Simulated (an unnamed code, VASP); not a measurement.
# Ir: VASP beside the unnamed code

The input INCAR:

```
SYSTEM = Ir
ALGO     = Normal         ! electronic algorithm
EDIFF    = 1E-6           ! SCF threshold, eV
ENCUT    = 500            ! plane-wave cutoff, eV
GGA_COMPAT= .False.      
ISIF     = 2              ! what is computed and relaxed
ISMEAR   = 0              ! smearing method
LASPH    = .True.         ! aspherical terms in the spheres
LCHARG   = .False.        ! write CHGCAR
LREAL    = .False.        ! projectors in reciprocal space
LWAVE    = .False.        ! write WAVECAR
NBANDS   = 14             ! bands
NELM     = 120            ! most SCF steps
PREC     = Accurate       ! precision mode
SIGMA    = 0.15           ! smearing width, eV
```

KPOINTS

```
k-points
0
Gamma
  22 22 22
  0 0 0
```

POSCAR

```
Ir
1.0
    0.0000000000      1.8568178116      2.1669063861
    1.8568178116      0.0000000000      2.1669063861
    1.8568178116      1.8568178116      0.0000000000
Ir
1
Direct
    0.0000000000      0.0000000000      0.0000000000
```

Input for the unnamed code:

```yaml
crystal:
  lattice:
    - [0.0, 1.8568178116, 2.1669063861]
    - [1.8568178116, 0.0, 2.1669063861]
    - [1.8568178116, 1.8568178116, 0.0]
  atoms:
    - { symbol: Ir, position: [0.0, 0.0, 0.0] }
basis:
  ecutwfc: 420
kpoints:
  mp_grid: { grid: [22, 22, 22] }
hamiltonian:
  xc: lda
  pseudopotentials: { kind: paw, paw: { folder: soft_1 } }
scf:
  occupations: { method: gaussian, width: 0.15 }
output:
  forces: true
  stress: true
  eigenvalues: true
  write_density: true
  write_potential: true
  elf: true
  volumetric_format: npy
```

Alike in both runs: task single point; functional LDA; k mesh 22 × 22 × 22; occupations gaussian, width 0.15 eV; no spin polarisation.

|  | VASP | unnamed code |
| --- | --- | --- |
| version | VASP 6.6.1 | unnamed code |
| potentials or method | VASP PAW LDA potentials, release 64 (Ir_sv_GW), cutoff 500 eV | scalar-relativistic, plane waves, PAW |
| valence electrons in the cell | 17 | 17 |

|  | VASP | unnamed code | unnamed code less VASP |
| --- | --- | --- | --- |
| gap on the k mesh at the Fermi level (eV) | none | none | - |
| pressure (GPa) | -21.8 | -20.0 | +1.78 |
| traceless stress, the component that is largest in VASP (GPa) | -30.12 | -30.12 | +0.001 |

LDA's correlation is that of Perdew and Zunger in VASP and of Perdew and Wang (1992) in the unnamed code. A gap of «none» marks a metal or a gap that the smearing closes.

Spin-orbit coupling is off throughout.

How long it took:

|  | VASP | unnamed code |
| --- | --- | --- |
| wall time | not given | 12 s |
| run on | 1 core | 1 thread |
| processor | Intel Xeon 6975P-C (Granite Rapids) | Intel Xeon Platinum 8223CL (Skylake/Cascade Lake) |
| launch command | `mpirun -np 1 vasp_std > vasp.out` | `dft run input.yaml --threads 1 --pin off --max-ram 2048MiB --backend cpu --events-out ev --progress --plain --runs-dir out` |

Each run was timed once on a host shared with other jobs, which can slow it. A time includes anything else that the run computed. The unnamed code was a development build.
